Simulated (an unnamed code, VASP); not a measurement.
HfC: VASP beside the unnamed code

Contents of INCAR:

```
SYSTEM = HfC
PREC     = Accurate       ! precision mode
ENCUT    = 600            ! plane-wave cutoff, eV
EDIFF    = 1E-6           ! SCF threshold, eV
ISMEAR   = 0              ! smearing method
SIGMA    = 0.1            ! smearing width, eV
LREAL    = .FALSE.        ! projectors in reciprocal space
LASPH    = .TRUE.         ! aspherical terms in the spheres
NELM     = 120            ! most SCF steps
ALGO     = Normal         ! electronic algorithm
ISIF     = 2              ! what is computed and relaxed
LWAVE    = .FALSE.        ! write WAVECAR
LCHARG   = .FALSE.        ! write CHGCAR
NBANDS   = 14             ! bands
GGA_COMPAT= .FALSE.
```

The input KPOINTS:

```
Automatic mesh
0
G
  6 6 6
  0 0 0
```

File POSCAR:

```
HfC
1.0
    0.0000000000      2.3171388400      2.3171388400
    2.3171388400      0.0000000000      2.3171388400
    2.3171388400      2.3171388400      0.0000000000
Hf C
1 1
Direct
    0.0000000000      0.0000000000      0.0000000000
    0.5000000000      0.5000000000      0.5000000000
```

Input for the unnamed code:

```yaml
crystal:
  lattice:
    - [0.0, 2.31713884, 2.31713884]
    - [2.31713884, 0.0, 2.31713884]
    - [2.31713884, 2.31713884, 0.0]
  atoms:
    - { symbol: Hf, position: [0.0, 0.0, 0.0] }
    - { symbol: C, position: [0.5, 0.5, 0.5] }
basis:
  ecutwfc: 420
kpoints:
  mp_grid: { grid: [6, 6, 6] }
hamiltonian:
  xc: lda
  pseudopotentials: { kind: paw, paw: { folder: soft_1 } }
scf:
  occupations: { method: gaussian, width: 0.1 }
output:
  forces: true
  stress: true
  eigenvalues: true
```

Alike in both runs: task single point; functional LDA; k mesh 6 × 6 × 6; occupations gaussian, width 0.1 eV; no spin polarisation.

```csv
,VASP,unnamed code
version,VASP 6.6.1,unnamed code
potentials or method,"VASP PAW LDA potentials, release 64 (Hf_pv, C), cutoff 600 eV","scalar-relativistic, plane waves, PAW"
valence electrons in the cell,14,30
```

|  | VASP | unnamed code | unnamed code less VASP |
| --- | --- | --- | --- |
| gap on the k mesh at the Fermi level (eV) | none | none | - |
| pressure (GPa) | -9.4 | -9.6 | -0.22 |

LDA's correlation is that of Perdew and Zunger in VASP and of Perdew and Wang (1992) in the unnamed code. A gap of «none» marks a metal or a gap that the smearing closes. VASP's potentials hold 14 valence electrons a cell and the unnamed code's 30, so a difference there can come from the potentials and not from the codes.

The k mesh is coarse, so the values compare programs but aren't converged. Neither program's run includes spin-orbit coupling.

Run times:

|  | VASP | unnamed code |
| --- | --- | --- |
| wall time | not given | 0.96 s |
| run on | 1 core | 2 threads |
| processor | Intel Xeon Platinum 8488C (Sapphire Rapids) | Intel Xeon Platinum 8488C (Sapphire Rapids) |
| launch command | `mpirun -np 1 vasp_std > vasp.out` | `dft run input.yaml --threads 2 --pin off --max-ram 5120MiB --backend cpu --events-out ev --progress --plain --runs-dir out` |

Each time is that of a single run on a host shared with other jobs, which can slow it. A time includes anything else that the run computed. The unnamed code was a development build. These times show the scale of the cost.
